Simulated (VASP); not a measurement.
Input of a VASP 6.6.1 run:

The input INCAR:

```
PREC     = Accurate       # precision mode
ENCUT    = 520            # plane-wave cutoff, eV
EDIFF    = 1E-6           # SCF threshold, eV
ISMEAR   = 0              # smearing method
SIGMA    = 0.1            # smearing width, eV
LREAL    = F              # projectors in reciprocal space
LASPH    = T              # aspherical terms in the spheres
NELM     = 120            # most SCF steps
ALGO     = Normal         # electronic algorithm
ISIF     = 2              # what is computed and relaxed
LWAVE    = F              # write WAVECAR
LCHARG   = F              # write CHGCAR
LDIPOL   = T            
IDIPOL   = 3            
DIPOL    = 0.5 0.5 0.271
GGA      = PE             # functional
IVDW     = 12             # dispersion correction
NBANDS   = 32             # bands
GGA_COMPAT= F            
NELMDL   = -8
```

File KPOINTS:

```
Automatic mesh
0
Gamma
  6 6 1
```

The input POSCAR:

```
Si4N
1.0
    7.6950509495      0.0000000000      0.0000000000
   -3.8475254748      6.6641096057      0.0000000000
    0.0000000000      0.0000000000     18.4707979143
Si N
8 2
Direct
    0.1666666667      0.3333333333      0.2420468209
    0.1666666667      0.8333333333      0.2420468209
    0.6666666667      0.3333333333      0.2420468209
    0.6666666667      0.8333333333      0.2420468209
    0.3333333333      0.1666666667      0.2165580512
    0.3333333333      0.6666666667      0.2165580512
    0.8333333333      0.1666666667      0.2165580512
    0.8333333333      0.6666666667      0.2165580512
    0.7087341721      0.7912658279      0.4369490669
    0.7912658279      0.7087341721      0.4369490669
```

Potentials or basis: VASP PAW PBE potentials, release 64 (Si, N).

Command:

```bash
$ cat potpaw_PBE.64/Si/POTCAR potpaw_PBE.64/N/POTCAR > POTCAR
$ mpirun -np 1 vasp_std > vasp.out
```

Problem. What does it give for the largest force?

Solution. 2.148 eV/Å.

Problem. Estimate the dispersion energy per atom.

Solution. -0.164 eV.

Problem. What does it give for the band gap on the k mesh?

Solution. 0.01 eV.

Forces in eV/Å, atoms in the order of the input:
```
Si  -0.003  0.002  0.005
Si  -0.013 -0.005  0.009
Si  -0.002  0.014  0.009
Si  -0.011  0.006 -0.043
Si   0.002 -0.001  0.009
Si   0.011  0.001  0.009
Si   0.005 -0.010  0.009
Si   0.001 -0.001 -0.019
N   -1.849  1.067 -0.002
N    1.860 -1.074  0.014
```

Caveat: the standard files for N, O and F lose accuracy on very short bonds.

Timing: the PBE+D3(BJ) single point behind this (10 atoms in its input) took 23 min of wall time on one MPI rank of virtual AMD Turin. The host was shared with other jobs, which can slow a run.
